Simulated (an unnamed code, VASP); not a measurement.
# MgS in VASP and in the unnamed code

Contents of INCAR:

```
SYSTEM = MgS
ALGO = Normal
EDIFF = 1E-7
EDIFFG = -0.04
ENCUT = 840
GGA = PE
GGA_COMPAT = .FALSE.
IBRION = 2
ISIF = 3
ISMEAR = 0
LASPH = .TRUE.
LCHARG = .FALSE.
LREAL = .FALSE.
LWAVE = .FALSE.
NELM = 120
NELMIN = 4
NSW = 90
PREC = Accurate
SIGMA = 0.1
```

The input KPOINTS:

```
k-points
0
G
  6 6 4
  0 0 0
```

File POSCAR:

```
MgS
1.0
    3.1306318400      0.0000000000      0.0000000000
   -1.5653159200      2.7112067000      0.0000000000
    0.0000000000      0.0000000000      4.5648429200
Mg S
1 1
Direct
    0.0000000000      0.0000000000      0.0000000000
    0.0000000000      0.0000000000      0.5000000000
```

Input for the unnamed code:

```yaml
crystal:
  lattice:
    - [3.13063184, 0.0, 0.0]
    - [-1.56531592, 2.7112067, 0.0]
    - [0.0, 0.0, 4.56484292]
  atoms:
    - { symbol: Mg, position: [0.0, 0.0, 0.0] }
    - { symbol: S, position: [0.0, 0.0, 0.5] }
basis:
  ecutwfc: 420
kpoints:
  mp_grid: { grid: [6, 6, 4] }
hamiltonian:
  xc: pbe
scf:
  occupations: { method: gaussian, width: 0.1 }
  lower_state_search: "off"
output:
  forces: true
  stress: true
  eigenvalues: true
relax:
  adjacent_minimum: "off"
  f_tol: 0.04
  max_steps: 70
  cell: { stress_tol: 0.4 }
```

Alike in both runs: task relaxation of cell and atoms; functional PBE; k mesh 6 × 6 × 4; occupations gaussian, width 0.1 eV; no spin polarisation.

```csv
,VASP,unnamed code
version,VASP 6.6.1,unnamed code
potentials or method,"VASP PAW PBE potentials, release 64 (Mg_sv, S), cutoff 840 eV","scalar-relativistic, plane waves, PAW"
valence electrons in the cell,16,16
```

|  | VASP | unnamed code | unnamed code less VASP |
| --- | --- | --- | --- |
| gap on the k mesh at the Fermi level, each at its own relaxed structure (eV) | 0.31 | 1.96 | +1.647 |
| relaxed volume (Å³/atom) | 34.53 | 57.42 | +22.898 |
| relaxed length of the cell vector where the two differ most in proportion (Å) | 4.243 | 5.460 | +1.2165 |

One of these differences is far larger than is usual between the two programs; its cause wasn't traced.

Noted on VASP's run: the volume moved by over 15 %.

How long it took:

|  | VASP | unnamed code |
| --- | --- | --- |
| wall time | not given | 53 s |
| run on | 1 core | 1 thread |
| processor | Intel Xeon Platinum 8375C (Ice Lake) | Intel Xeon at 2.5 GHz (Skylake/Cascade Lake) |
| launch command | `mpirun -np 1 vasp_std > vasp.out` | `dft run input.yaml --threads 1 --pin off --max-ram 2560MiB --backend cpu --events-out ev --progress --plain --runs-dir out` |

Each run was timed once on a shared host, so it is rough. The unnamed code's time covers its whole relaxation, of 21 steps. The unnamed code was a development build. These times show the scale of the cost.
